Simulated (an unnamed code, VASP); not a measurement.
## One calculation of GaGe, two programs

```
Ge Ga
1.0
     0.00000    2.89784    2.89784
     2.89784    0.00000    2.89784
     2.89784    2.89784    0.00000
Ge Ga
1 1
Direct
  0.00000 0.00000 0.00000
  0.25000 0.25000 0.25000
```

Alike in both runs: task relaxation of cell and atoms; functional PBEsol-based screened hybrid with 25 % exact exchange with a share of 0.25 of exact exchange and HFSCREEN = 0.207; k mesh 4 × 4 × 4; occupations fermi-dirac, width 0.05 eV; no spin polarisation.

|  | VASP | unnamed code |
| --- | --- | --- |
| version | VASP 6.6.1 | unnamed code |
| potentials or method | VASP PAW PBE potentials, release 64 (Ge_d, Ga_d) | unnamed-code PAW |
| plane-wave cutoff (eV) | 600 | 420 |
| valence electrons in the cell | 27 | 27 |

|  | VASP | unnamed code | unnamed code less VASP |
| --- | --- | --- | --- |
| gap on the k mesh at the Fermi level, each at its own relaxed structure (eV) | none | none | - |
| relaxed volume (Å³/atom) | 22.79 | 22.80 | +0.010 |
| relaxed length of the cell vector where the two differ most in proportion (Å) | 4.010 | 4.010 | +0.0006 |

VASP's potentials were made for PBE, not for PBEsol-based screened hybrid with 25 % exact exchange. A gap of «none» marks a metal or a gap that the smearing closes.

The k mesh is coarse, so the values compare programs but aren't converged. Noted on the unnamed code's run: the plane-wave basis is chosen anew once the cell has moved, so the energies of steps on either side of that aren't comparable.

Time and hardware:

- unnamed code: 48 s of wall time on 1 NVIDIA H100 GPU, with 2 threads of an AMD EPYC 7R13 (Zen 3).

Each time is that of a single run on a shared host, so it is rough. The unnamed code's time covers its whole relaxation, of 5 steps. The unnamed code was a development build.
